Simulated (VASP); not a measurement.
Set up this calculation in VASP 6.6.1, as the native input.

| Property | Result |
| --- | --- |
| Task | relaxation of cell and atoms |
| Functional | PBE |
| Potentials or basis | VASP PAW PBE potentials, release 64 (Ti_sv, C) |
| Cutoff | 600 eV |
| k mesh | 10 × 10 × 10 |
| Occupations | gaussian, width 0.1 eV |
| Spin | no spin polarisation |
| Dipole correction | no |
| Further INCAR settings | ALGO = Normal; EDIFF = 1e-06; IBRION = 2; EDIFFG = -0.01; NSW = 100; ISIF = 3 |

The structure of TiC lies in POSCAR:

```
TiC
1.0
    4.2520158182      0.0000000000      0.0000000000
    0.0000000000      4.2520158182      0.0000000000
    0.0000000000      0.0000000000      4.2520158182
Ti C
3 3
Direct
    0.5000000000      0.5000000000      0.0000000000
    0.0000000000      0.5000000000      0.5000000000
    0.5000000000      0.0000000000      0.5000000000
    0.0000000000      0.5000000000      0.0000000000
    0.5000000000      0.0000000000      0.0000000000
    0.0000000000      0.0000000000      0.5000000000
```

The cell was generated, and may not be a known phase.

The input as run:

INCAR

```
ALGO = Normal ; EDIFF = 1E-6
EDIFFG = -0.01 ; ENCUT = 600
GGA = PE ; IBRION = 2
ISIF = 3 ; ISMEAR = 0
LASPH = True ; LCHARG = False
LREAL = False ; LWAVE = False
NELM = 60 ; NSW = 100
PREC = Accurate ; SIGMA = 0.1
```

KPOINTS

```
k-points
0
Gamma
  10 10 10
```

Potentials or basis: VASP PAW PBE potentials, release 64 (Ti_sv, C).

Run with:

```bash
$ cat potpaw_PBE.64/Ti_sv/POTCAR potpaw_PBE.64/C/POTCAR > POTCAR
$ mpirun -np 1 vasp_std > vasp.out
```

Results of the run:

| Item | Value |
| --- | --- |
| Relaxed volume | 12.84 Å³/atom |
| Relaxed cell | a = 4.255 Å, b = 4.255 Å, c = 4.255 Å, α = 90.00°, β = 90.00°, γ = 90.00° |
| Space group after relaxing (to 0.1 Å) | Pm-3m (No. 221) |
| Energy gained by relaxing | 0.0 meV/atom |
| Ionic steps | 3 |
| Pressure after relaxing | 0.0 GPa |
| Band gap on the k mesh | zero (bands 24 and 25 overlap by 0.89 eV) |

Wall time 18 min on 1 thread of AMD EPYC 7R13, on a shared host, peak memory 0.26 GiB.
